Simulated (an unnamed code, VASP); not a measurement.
# One calculation of CuCl, two programs

The input INCAR:

```
SYSTEM = CuCl
PREC = Accurate ; ENCUT = 520
EDIFF = 1E-8 ; ISMEAR = -1
SIGMA = 0.05 ; LREAL = .FALSE.
LASPH = .TRUE. ; NELM = 120
ALGO = Normal ; ISIF = 2
LWAVE = .FALSE. ; LCHARG = .FALSE.
GGA = PE ; LEFG = .TRUE.
NBANDS = 16 ; GGA_COMPAT = .FALSE.
```

File KPOINTS:

```
Automatic mesh
0
G
  13 13 13
  0 0 0
```

File POSCAR:

```
CuCl
1.0
    0.0000000000      2.7369344184      2.7369344184
    2.7369344184      0.0000000000      2.7369344184
    2.7369344184      2.7369344184      0.0000000000
Cu Cl
1 1
Direct
    0.0000000000      0.0000000000      0.0000000000
    0.7500000000      0.7500000000      0.7500000000
```

Input for the unnamed code:

```yaml
crystal:
  lattice:
    - [0.0, 2.7369344184, 2.7369344184]
    - [2.7369344184, 0.0, 2.7369344184]
    - [2.7369344184, 2.7369344184, 0.0]
  atoms:
    - { symbol: Cu, position: [0.0, 0.0, 0.0] }
    - { symbol: Cl, position: [0.75, 0.75, 0.75] }
kpoints:
  mp_grid: { grid: [13, 13, 13] }
scf:
  occupations: { method: fermi_dirac, width: 0.05 }
hamiltonian:
  xc: pbe
  pseudopotentials: { kind: paw }
output:
  forces: true
  stress: true
  eigenvalues: true
  efg: { contact_densities: true }
```

Change from the starting cell: volume scaled by 1.03, PAW files.

Alike in both runs: task electric field gradients; functional PBE; k mesh 13 × 13 × 13; occupations fermi-dirac, width 0.05 eV; no spin polarisation.

```csv
,VASP,unnamed code
version,VASP 6.6.1,unnamed code
potentials or method,"VASP PAW PBE potentials, release 64 (Cu, Cl)","PAW with the unnamed code's default frozen-core files, scalar-relativistic"
plane-wave cutoff (eV),520,420
valence electrons in the cell,18,26
```

|  | VASP | unnamed code | unnamed code less VASP |
| --- | --- | --- | --- |
| pressure (GPa) | -1.2 | -1.2 | -0.07 |

With one functional, cell and mesh, what is left measures potentials, basis and numerics. VASP's potentials hold 18 valence electrons a cell and the unnamed code's 26, so a difference there can come from the potentials and not from the codes.
